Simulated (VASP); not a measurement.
# Pt (Im-3m) in VASP: further runs

Runs on Pt. Level: LDA. Tasks: single point.

Program: VASP 6.6.1. These are calculated values, not measurements. Logs are shortened: lines on timing, memory, paths and dates and some standing lists are left out, and cuts for length are marked.

### 1 The cell of the first run

Symmetry: Im-3m, No. 229, cubic system. Conventional cell: a = 3.168 Å, b = 3.168 Å, c = 3.168 Å, α = 90.00°, β = 90.00°, γ = 90.00°. Pt (site symmetry m-3m) has 14 Pt at 2.74 to 3.17 Å within 3.6 Å.

This isn't the form of Pt at room conditions, which is fcc.

### 2 Single point, LDA

File INCAR:

```
PREC = Accurate ; ENCUT = 500
EDIFF = 1E-6 ; ISMEAR = 1
SIGMA = 0.1 ; LREAL = F
LASPH = T ; NELM = 120
ALGO = Normal ; ISIF = 2
LWAVE = F ; LCHARG = F
GGA = CA ; NBANDS = 11
GGA_COMPAT = F
```

File KPOINTS:

```
Automatic mesh
0
Gamma
  10 10 10
```

File POSCAR:

```
Pt
1.0
   -1.5842200000      1.5842200000      1.5842200000
    1.5842200000     -1.5842200000      1.5842200000
    1.5842200000      1.5842200000     -1.5842200000
Pt
1
Direct
    0.0000000000      0.0000000000      0.0000000000
```

Potentials or basis: VASP PAW LDA potentials, release 64 (Pt).

Run with:

```console
> cat potpaw_LDA.64/Pt/POTCAR > POTCAR
> mpirun -np 1 vasp_std > vasp.out
```

OUTCAR:

```text
PREC = Accurate
   ENCUT = 500
   EDIFF = 1E-6
   ISMEAR = 1
   LREAL = F
   LASPH = T
   NELM = 120
   ISIF = 2
   GGA = CA

 ion  position               nearest neighbor table
   1  0.000  0.000  0.000-

  LATTYP: Found a body centered cubic cell.
 ALAT       =     3.1684400000

  Lattice vectors:

 A1 = (  -1.5842200000,   1.5842200000,   1.5842200000)
 A2 = (   1.5842200000,  -1.5842200000,   1.5842200000)
 A3 = (   1.5842200000,   1.5842200000,  -1.5842200000)

Analysis of symmetry for initial positions (statically):
=====================================================================
 Subroutine PRICEL returns:
 Original cell was already a primitive cell.

 Routine SETGRP: Setting up the symmetry group for a
 body centered cubic supercell.

 Subroutine GETGRP returns: Found 48 space group operations
 (whereof 48 operations were pure point group operations)
 out of a pool of 48 trial point group operations.

The static configuration has the point symmetry O_h .

Analysis of symmetry for dynamics (positions and initial velocities):
=====================================================================
 Subroutine PRICEL returns:
 Original cell was already a primitive cell.

 Routine SETGRP: Setting up the symmetry group for a
 body centered cubic supercell.

 Subroutine GETGRP returns: Found 48 space group operations
 (whereof 48 operations were pure point group operations)
 out of a pool of 48 trial point group operations.

The dynamic configuration has the point symmetry O_h .

 Subroutine INISYM returns: Found 48 space group operations
 (whereof 48 operations are pure point group operations),
 and found     1 'primitive' translations

----------------------------------------------------------------------------------------

                                     Primitive cell

  volume of cell :      15.9040

  direct lattice vectors                    reciprocal lattice vectors
    -1.584220000  1.584220000  1.584220000     0.000000000  0.315612731  0.315612731
     1.584220000 -1.584220000  1.584220000     0.315612731  0.000000000  0.315612731
     1.584220000  1.584220000 -1.584220000     0.315612731  0.315612731  0.000000000

  length of vectors
     2.743949530  2.743949530  2.743949530     0.446343804  0.446343804  0.446343804

  position of ions in fractional coordinates (direct lattice)
     0.000000000  0.000000000  0.000000000

  ion indices of the primitive-cell ions
   primitive index   ion index
                 1           1

----------------------------------------------------------------------------------------

 KPOINTS: Automatic mesh

Automatic generation of k-mesh.
 Grid dimensions read from file:
 generate k-points for:   10   10   10

 Generating k-lattice:

  Cartesian coordinates                     Fractional coordinates (reciprocal lattice)
     0.000000000  0.031561273  0.031561273     0.100000000  0.000000000  0.000000000
     0.031561273  0.000000000  0.031561273     0.000000000  0.100000000  0.000000000
     0.031561273  0.031561273  0.000000000     0.000000000  0.000000000  0.100000000

  Length of vectors
     0.044634380  0.044634380  0.044634380

  Shift w.r.t. Gamma in fractional coordinates (k-lattice)
     0.000000000  0.000000000  0.000000000

 Subroutine IBZKPT returns following result:
 ===========================================

 Found     47 irreducible k-points:

 Following reciprocal coordinates:
            Coordinates               Weight
  0.000000  0.000000  0.000000      1.000000
  0.100000  0.000000  0.000000     12.000000
  0.200000  0.000000  0.000000     12.000000
  0.300000  0.000000  0.000000     12.000000
  0.400000  0.000000  0.000000     12.000000
  0.500000  0.000000  0.000000      6.000000
[... 16 lines left out ...]
  0.300000  0.300000  0.100000      8.000000
 -0.300000  0.300000  0.100000     24.000000
 [... further k-points ...]
   k-points           NKPTS =     47   k-points in BZ     NKDIM =     47   number of bands    NBANDS=     11
   number of dos      NEDOS =    301   number of ions     NIONS =      1
   total plane-waves  NPLWV =   8000
   dimension x,y,z NGX =    20 NGY =   20 NGZ =   20
   dimension x,y,z NGXF=    40 NGYF=   40 NGZF=   40
   ions per type =               1
   NGX,Y,Z   is equivalent  to a cutoff of  12.12, 12.12, 12.12 a.u.
   NGXF,Y,Z  is equivalent  to a cutoff of  24.23, 24.23, 24.23 a.u.
 SYSTEM =  unknown system
   PREC   = accura    normal or accurate (medium, high low for compatibility)
   ISTART =      0    job   : 0-new  1-cont  2-samecut
   ICHARG =      2    charge: 1-file 2-atom 10-const
   ISPIN  =      1    spin polarized calculation?
   LNONCOLLINEAR =      F non collinear calculations
   LSORBIT =      F    spin-orbit coupling
   LASPH  =      T    aspherical Exc in radial PAW
   ENCUT  =  500.0 eV  36.75 Ry    6.06 a.u.   5.00  5.00  5.00*2*pi/ulx,y,z
   NELM   =    120;   NELMIN=  2; NELMDL= -5     # of ELM steps
   EDIFF  = 0.1E-05   stopping-criterion for ELM
   LREAL  =      F    real-space projection
   EDIFFG = 0.1E-04   stopping-criterion for IOM
   NSW    =      0    number of steps for IOM
   IBRION =     -1    ionic relax: 0-MD 1-quasi-New 2-CG
   NFREE  =      0    steps in history (QN), initial steepest desc. (CG)
   ISIF   =      2    stress and relaxation
   ISYM   =      2    0-nonsym 1-usesym 2-fastsym
   POTIM  = 0.5000    time-step for ionic-motion
   TEBEG  =    0.0;   TEEND  =   0.0 temperature during run
   PSTRESS=    0.0 pullay stress
   NELECT =      10.0000    total number of electrons
   NUPDOWN=      -1.0000    fix difference up-down
   EMIN   =  10.00;   EMAX   =-10.00  energy-range for DOS
   EFERMI =   0.00;   METHOD = LEGACY
   ISMEAR =     1;   SIGMA  =   0.10  broadening in eV -4-tet -1-fermi 0-gaus
   EFERMI_NEDOS =   21; number of points for ismear=-14 and -15
   IALGO  =     38    algorithm
   IMIX   =      4    mixing-type and parameters
     AMIX     =   0.40;   BMIX     =  1.00
     AMIX_MAG =   1.60;   BMIX_MAG =  1.00
  volume/ion in A,a.u.               =      15.90       107.33
  Fermi-wavevector in a.u.,A,eV,Ry     =   1.402510  2.650360 26.763132  1.967035
  Thomas-Fermi vector in A             =   2.525265
   LORBIT       =      0    0 simple, 1 ext, 2 COOP (PROOUT), +10 PAW based schemes
   GGA     = CA    functional components
   LHFCALC =     F    Hartree Fock is set to
   AEXX    =    0.0000 exact exchange contribution
   IVDW    =     0    specifies the selected vdW correction
   LEPSILON=     F    determine dielectric tensor
   LRPA    =     F    only Hartree local field effects (RPA)
 non-spin polarized calculation
 Methfessel and Paxton  Order N= 1 SIGMA  =   0.10
  energy-cutoff  :      500.00
  volume of cell :       15.90
 maximum number of plane-waves:       418
   NGX =  9   NGY =  9   NGZ =  9

 number of electron      10.0000000 magnetization

 Free energy of the ion-electron system (eV)
  ---------------------------------------------------
  ext. energy  EPLUGINS =         0.00000000
  ---------------------------------------------------
  free energy    TOTEN  =        -7.34483239 eV

  energy without entropy =       -7.34567984  energy(sigma->0) =       -7.34511487

 E-fermi :  10.1023     XC(G=0): -13.3754

 val. band max:       10.0586144753   @ k =  -0.3000   0.3000   0.2000
 cond. band min:      10.1319354205   @ k =  -0.4000   0.4000   0.2000
 fundamental gap:      0.0733209451
 Fermi energy:        10.1022706086

 k-point     1 :       0.0000    0.0000    0.0000
  band No.  band energies     occupation
      1       0.4797      2.00000
      2       6.4623      2.00000
      3       6.4623      2.00000
      4       6.4623      2.00000
      5       8.9845      2.00000
      6       8.9845      2.00000
      7      27.0058      0.00000
      8      27.0058      0.00000
      9      27.0058      0.00000
     10      37.0252      0.00000
     11      37.0343      0.00000

 k-point     2 :       0.1000    0.0000    0.0000
  band No.  band energies     occupation
      1       0.8795      2.00000
      2       6.3088      2.00000
      3       6.4593      2.00000
      4       6.7833      2.00000
      5       8.7988      2.00000
      6       8.9958      2.00000
      7      27.1517      0.00000
      8      27.2484      0.00000
      9      27.5943      0.00000
     10      33.7213      0.00000
     11      34.0644      0.00000

 k-point     3 :       0.2000    0.0000    0.0000
  band No.  band energies     occupation
      1       1.9484      2.00000
      2       5.9289      2.00000
      3       6.4354      2.00000
      4       7.6968      2.00000
      5       8.5546      2.00000
      6       9.0433      2.00000
      7      26.1105      0.00000
      8      26.7036      0.00000
      9      29.2292      0.00000
     10      32.1191      0.00000
     11      32.5221      0.00000

 k-point     4 :       0.3000    0.0000    0.0000
  band No.  band energies     occupation
      1       3.0778      2.00000
      2       5.4966      2.00000
      3       6.8508      2.00000
      4       8.6221      2.00000
      5       9.0246      2.00000
      6       9.1393      2.00000
      7      22.3147      0.00000
      8      25.0925      0.00000
      9      29.5981      0.00000
     10      31.5422      0.00000
     11      32.8987      0.00000
[... 239 lines left out ...]
 k-point    22 :      -0.2000    0.2000    0.1000
  band No.  band energies     occupation
      1       2.3232      2.00000
      2       6.2222      2.00000
      3       6.5058      2.00000
      4       7.6086      2.00000
      5       7.9158      2.00000
      6       9.3668      2.00000
      7      26.2114      0.00000
      8      26.9089      0.00000
      9      29.1934      0.00000
     10      30.3286      0.00000
     11      33.1610      0.00000

 k-point    23 :       0.3000    0.3000    0.1000
  band No.  band energies     occupation
      1       4.7767      2.00000
      2       6.0779      2.00000
      3       6.0779      2.00000
      4       9.2773      2.00000
      5       9.2773      2.00000
      6      14.9944      0.00000
      7      17.9479      0.00000
      8      17.9479      0.00000
      9      23.2780      0.00000
     10      34.2801      0.00000
     11      34.2801      0.00000

 k-point    24 :      -0.3000    0.3000    0.1000
  band No.  band energies     occupation
      1       3.4414      2.00000
      2       5.8181      2.00000
      3       6.5901      2.00000
      4       8.1354      2.00000
      5       8.9423      2.00000
      6       9.5356      2.00000
      7      22.4185      0.00000
      8      25.5872      0.00000
      9      28.3153      0.00000
     10      31.7792      0.00000
     11      32.9701      0.00000

 [... further k-points ...]

------------------------ aborting loop because EDIFF is reached ----------------------------------------

  FORCE on cell =-STRESS in cart. coord.  units (eV):
  Direction    XX          YY          ZZ          XY          YZ          ZX
  --------------------------------------------------------------------------------------
  -------------------------------------------------------------------------------------
  Total       -1.5227286     -1.5227286     -1.5227286     -0.0000000     -0.0000000      0.0000000
  in kB     -153.4004489   -153.4004489   -153.4004489     -0.0000000     -0.0000000      0.0000000
  external PRESSURE =    -153.4004489 kB  Pullay stress =       0.0000000 kB

 VOLUME and BASIS-vectors are now :
 -----------------------------------------------------------------------------
  energy-cutoff  :      500.00
  volume of cell :       15.90
      direct lattice vectors                 reciprocal lattice vectors
    -1.584220000  1.584220000  1.584220000     0.000000000  0.315612731  0.315612731
     1.584220000 -1.584220000  1.584220000     0.315612731  0.000000000  0.315612731
     1.584220000  1.584220000 -1.584220000     0.315612731  0.315612731  0.000000000

 POSITION                                       TOTAL-FORCE (eV/Angst)
 -----------------------------------------------------------------------------------
      0.00000      0.00000      0.00000        -0.000000      0.000000     -0.000000
 -----------------------------------------------------------------------------------
    total drift:                                0.000000      0.000000      0.000000

  FREE ENERGIE OF THE ION-ELECTRON SYSTEM (eV)
  ---------------------------------------------------
  free  energy   TOTEN  =        -7.3448323856 eV

  energy  without entropy=       -7.3456798445  energy(sigma->0) =       -7.34511487
```

Wall time 8.5 s (1 thread of Intel Xeon (Emerald Rapids), shared host); peak memory 0.12 GiB.

Results:

```yaml
Free_energy: -7.3448 eV
Pressure: -15.3 GPa
Band_gap_on_the_k_mesh: zero (bands 5 and 6 overlap by 2.06 eV)
```

Caveat: the cell stands under tension; spin-orbit coupling is left out, which moves the levels of the heavy elements.

### 3 Single point, LDA, non-collinear spin, zero start, spin-orbit coupling

File INCAR:

```
SYSTEM = Pt
PREC = Accurate
ENCUT = 500
EDIFF = 1E-6
ISMEAR = 1
SIGMA = 0.1
LREAL = .FALSE.
LASPH = .TRUE.
NELM = 200
ALGO = Normal
ISIF = 2
LWAVE = .FALSE.
LCHARG = .TRUE.
LNONCOLLINEAR = .TRUE.
MAGMOM = 0 0 0
LORBIT = 11
LSORBIT = .TRUE.
GGA_COMPAT = .FALSE.
LORBMOM = .TRUE.
LMAXMIX = 4
LVHAR = .TRUE.
NBANDS = 21
```

File KPOINTS:

```
Automatic mesh
0
G
  10 10 10
  0 0 0
```

POSCAR is that of step 2.

Potentials or basis: VASP PAW LDA potentials, release 64 (Pt).

Run with:

```console
> cat potpaw_LDA.64/Pt/POTCAR > POTCAR
> mpirun -np 1 vasp_ncl > vasp.out
```

Wall time 22 s (1 thread of Intel Xeon 8481C, shared host); peak memory 0.15 GiB.

It converged, with:

* Free energy: -7.7305 eV
* Pressure: -14.8 GPa
* Net moment: 0.00 μB per cell
* Valence electrons inside the program's atomic spheres: Pt 9.19

Moments on the atoms (μB; x, y, z):
```
Pt  0.00 0.00 0.00
```

Caveat: the cell stands under tension.

The gap in the log of VASP goes by the Fermi energy; the results here count the filled bands.